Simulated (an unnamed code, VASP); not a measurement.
**One calculation of MnNiB3, two programs**

File INCAR:

```
  ALGO = Normal
  EDIFF = 1E-6
  EDIFFG = -0.04
  ENCUT = 600
  GGA = PE
  IBRION = 2
  ISIF = 3
  ISMEAR = 0
  ISPIN = 2
  LASPH = T
  LCHARG = F
  LMAXMIX = 4
  LORBIT = 11
  LREAL = F
  LWAVE = F
  MAGMOM = 4 2 0 0 0
  NELM = 150
  NSW = 90
  PREC = Accurate
  SIGMA = 0.1
```

The input KPOINTS:

```
k-points
0
Gamma
  6 6 4
```

The input POSCAR:

```
MnNiB3
1.0
    3.4943946100      0.0000000000      0.0000000000
   -1.7471973100      3.0262345000      0.0000000000
    0.0000000000      0.0000000000      5.0858670500
Mn Ni B
1 1 3
Direct
    0.0000000000      0.0000000000      0.0000000000
    0.0000000000      0.0000000000      0.5000000000
    0.5000000000      0.0000000000      0.5000000000
    0.0000000000      0.5000000000      0.5000000000
    0.5000000000      0.5000000000      0.5000000000
```

Input for the unnamed code:

```yaml
crystal:
  lattice:
    - [3.49439461, 0.0, 0.0]
    - [-1.74719731, 3.0262345, 0.0]
    - [0.0, 0.0, 5.08586705]
  atoms:
    - { symbol: Mn, position: [0.0, 0.0, 0.0], spin: 4.0 }
    - { symbol: Ni, position: [0.0, 0.0, 0.5], spin: 2.0 }
    - { symbol: B, position: [0.5, 0.0, 0.5] }
    - { symbol: B, position: [0.0, 0.5, 0.5] }
    - { symbol: B, position: [0.5, 0.5, 0.5] }
basis:
  ecutwfc: 420
kpoints:
  mp_grid: { grid: [6, 6, 4] }
hamiltonian:
  xc: pbe
scf:
  occupations: { method: gaussian, width: 0.1 }
  lower_state_search: "off"
output:
  forces: true
  stress: true
  eigenvalues: true
  populations: true
magnetization:
  spin_polarized: true
relax:
  adjacent_minimum: "off"
  f_tol: 0.04
  max_steps: 70
  cell: { stress_tol: 0.4 }
```

Alike in both runs: task relaxation of cell and atoms; functional PBE; k mesh 6 × 6 × 4; occupations gaussian, width 0.1 eV; collinear spin.

|  | VASP | unnamed code |
| --- | --- | --- |
| version | VASP 6.6.1 | unnamed code |
| potentials or method | VASP PAW PBE potentials, release 64 (Mn_pv, Ni, B) | scalar-relativistic, plane waves, PAW |
| plane-wave cutoff (eV) | 600 | 420 |
| valence electrons in the cell | 32 | 42 |

|  | VASP | unnamed code | unnamed code less VASP |
| --- | --- | --- | --- |
| gap on the k mesh at the Fermi level, each at its own relaxed structure (eV) | none | none | - |
| net moment per atom (μB) | 0.84 | 0.84 | 0.000 |
| size of the moment on the site where the two differ most (μB) | 4.08 | 3.91 | -0.172 |
| relaxed volume (Å³/atom) | 12.17 | 12.20 | +0.024 |
| relaxed length of the cell vector where the two differ most in proportion (Å) | 4.793 | 4.801 | +0.0075 |

Site moments also hang on the region over which each program counts them. A gap of «none» marks a metal or a gap that the smearing closes. VASP's potentials hold 32 valence electrons a cell and the unnamed code's 42, so a difference there can come from the potentials and not from the codes.

How long it took:

- unnamed code: 94 s of wall time on 1 thread of an Intel Xeon at 2.5 GHz (Skylake/Cascade Lake), started by `dft run input.yaml --threads 1 --pin off --max-ram 2560MiB --backend cpu --events-out ev --progress --plain --runs-dir out`.

Each time is that of a single run on a host shared with other jobs, which can slow it. The unnamed code's time covers its whole relaxation, of 8 steps. The unnamed code was a development build.
